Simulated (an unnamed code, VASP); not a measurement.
## B: VASP beside the unnamed code

```
B
1.0
     1.29966   -2.24984    0.00000
     1.29966    2.24984    0.00000
     0.00000    0.00000    7.15884
B
4
Direct
  0.08330 0.91670 0.75001
  0.58330 0.41670 0.24999
  0.91670 0.08330 0.24999
  0.41670 0.58330 0.75001
```

Alike in both runs: task single point; functional LDA; k mesh 8 × 8 × 4; occupations gaussian, width 0.1 eV; no spin polarisation.

```csv
,VASP,unnamed code
version,VASP 6.6.1,unnamed code
potentials or method,"VASP PAW LDA potentials, release 64 (B)","scalar-relativistic, plane waves, PAW"
plane-wave cutoff (eV),520,420
valence electrons in the cell,12,12
```

```tsv
	VASP	unnamed code	unnamed code less VASP
gap on the k mesh at the Fermi level (eV)	none	none	-
rms of the force components (eV/Å)	0.007	0.008	+0.0005
```

LDA's correlation is that of Perdew and Zunger in VASP and of Perdew and Wang (1992) in the unnamed code. Atom by atom the forces differ by 0.001 eV/Å (rms over components). A gap of «none» marks a metal or a gap that the smearing closes. The unnamed code's warnings: structure snapped to symmetry.

How long it took:

- unnamed code: 2.9 s of wall time on 1 thread of an Intel Xeon at 2.5 GHz (Skylake/Cascade Lake), started by `dft run input.yaml --threads 1 --pin off --max-ram 2560MiB --backend cpu --events-out ev --progress --plain --runs-dir out`.

Each time is that of a single run on a shared host, so it is rough. A time includes anything else that the run computed. The unnamed code was a development build.
